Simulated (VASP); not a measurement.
Write the native input for VASP 6.6.1 that does the following.

* Task: single point
* Functional: HSE06
* Potentials or basis: VASP PAW PBE potentials, release 64 (Mg, F)
* Cutoff: 520 eV
* k mesh: 6 × 6 × 6
* Occupations: gaussian, width 0.01 eV
* Spin: no spin polarisation
* Dipole correction: no
* Grid for exact exchange (PRECFOCK): Normal
* Further INCAR settings: ALGO = Normal; EDIFF = 1e-06; NBANDS = 15
* Share of exact exchange: 0.25
* Screening parameter: 0.2079 1/Å

MgF2:

```
Mg F
1.0
     0.00000    2.46134    2.46134
     2.40990    0.00000    2.46134
     2.40990    2.46134    0.00000
Mg F
1 2
Direct
  0.00000 0.00000 0.00000
  0.25000 0.25000 0.25000
  0.75000 0.75000 0.75000
```

This cell differs from its parent crystal: uniaxial x strain -2.1%.

The input as run:

POSCAR

```
MgF2
1.0
    0.0000000000      2.4613375095      2.4613375095
    2.4098955555      0.0000000000      2.4613375095
    2.4098955555      2.4613375095      0.0000000000
Mg F
1 2
Direct
    0.0000000000      0.0000000000      0.0000000000
    0.2500000000      0.2500000000      0.2500000000
    0.7500000000      0.7500000000      0.7500000000
```

INCAR.step1

```
PREC = Accurate
ENCUT = 520
EDIFF = 1E-5
ISMEAR = 0
SIGMA = 0.01
LREAL = F
LASPH = T
NELM = 100
ALGO = Normal
ISIF = 2
LWAVE = T
LCHARG = F
NBANDS = 15
GGA = PE
```

INCAR.step2

```
PREC = Accurate
ENCUT = 520
EDIFF = 1E-6
ISMEAR = 0
SIGMA = 0.01
LREAL = F
LASPH = T
NELM = 100
ALGO = Normal
ISIF = 2
LWAVE = F
LCHARG = F
GGA = PE
LHFCALC = T
HFSCREEN = 0.2079
PRECFOCK = Normal
NBANDS = 15
ISTART = 1
```

KPOINTS

```
regular mesh
0
Gamma
  6 6 6
```

Potentials or basis: VASP PAW PBE potentials, release 64 (Mg, F).

Command:

```sh
$ cat potpaw_PBE.64/Mg/POTCAR potpaw_PBE.64/F/POTCAR > POTCAR
$ cp INCAR.step1 INCAR
$ mpirun -np 1 vasp_std > vasp.out
$ cp INCAR.step2 INCAR
$ mpirun -np 1 vasp_std > vasp.out
```

It gave:

```
Pressure               : 3.0 GPa
Band gap on the k mesh : 8.67 eV (least direct gap 9.34 eV)
```

Caveat: the cell differs from its parent crystal (uniaxial x strain -2.1%); the cell stands under pressure; the PAW data sets were made with another functional, which shifts forces and pressure a little.

It took 65 min on 1 thread of Intel(R) Xeon(R) Platinum 8259CL CPU @ 2.50GHz (Skylake/Cascade Lake) (shared host), peak memory 0.28 GiB.
